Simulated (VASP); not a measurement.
Wanted: the native input for a VASP 6.6.1 run.

```
Task                   : single point
Functional             : PBE
Potentials or basis    : VASP PAW PBE potentials, release 64 (Si, Ru_pv, Ir)
Cutoff                 : 500 eV
k mesh                 : 4 × 4 × 4
Occupations            : gaussian, width 0.2 eV
Spin                   : no spin polarisation
Dipole correction      : no
Further INCAR settings : ALGO = Normal; EDIFF = 1e-06; NBANDS = 26
```

The structure of Si3IrRu lies in POSCAR:

```
Si3IrRu
1.0
    4.5541276759      0.0000000000      0.0000000000
    0.0000000000      4.5541276759      0.0000000000
    0.0000000000      0.0000000000      4.5541276759
Si Ru Ir
3 1 1
Direct
    0.5000000000      0.0000000000      0.0000000000
    0.0000000000      0.5000000000      0.0000000000
    0.0000000000      0.0000000000      0.5000000000
    0.5000000000      0.5000000000      0.5000000000
    0.0000000000      0.0000000000      0.0000000000
```

The input as run:

INCAR

```
SYSTEM = Si3IrRu
  PREC = Accurate
  ENCUT = 500
  EDIFF = 1E-6
  ISMEAR = 0
  SIGMA = 0.2
  LREAL = .FALSE.
  LASPH = .TRUE.
  NELM = 120
  ALGO = Normal
  ISIF = 2
  LWAVE = .FALSE.
  LCHARG = .FALSE.
  GGA = PE
  NBANDS = 26
  GGA_COMPAT = .FALSE.
```

KPOINTS

```
Automatic mesh
0
G
  4 4 4
  0 0 0
```

Potentials or basis: VASP PAW PBE potentials, release 64 (Si, Ru_pv, Ir).

Launch:

```sh
$ cat potpaw_PBE.64/Si/POTCAR potpaw_PBE.64/Ru_pv/POTCAR potpaw_PBE.64/Ir/POTCAR > POTCAR
$ mpirun -np 1 vasp_std > vasp.out
```

It gave:

```yaml
Pressure: 0.3 GPa
```

Run time: 26 s on 1 thread of Intel(R) Xeon(R) 6975P-C (Granite Rapids), with other jobs on the host, peak memory 0.21 GiB.
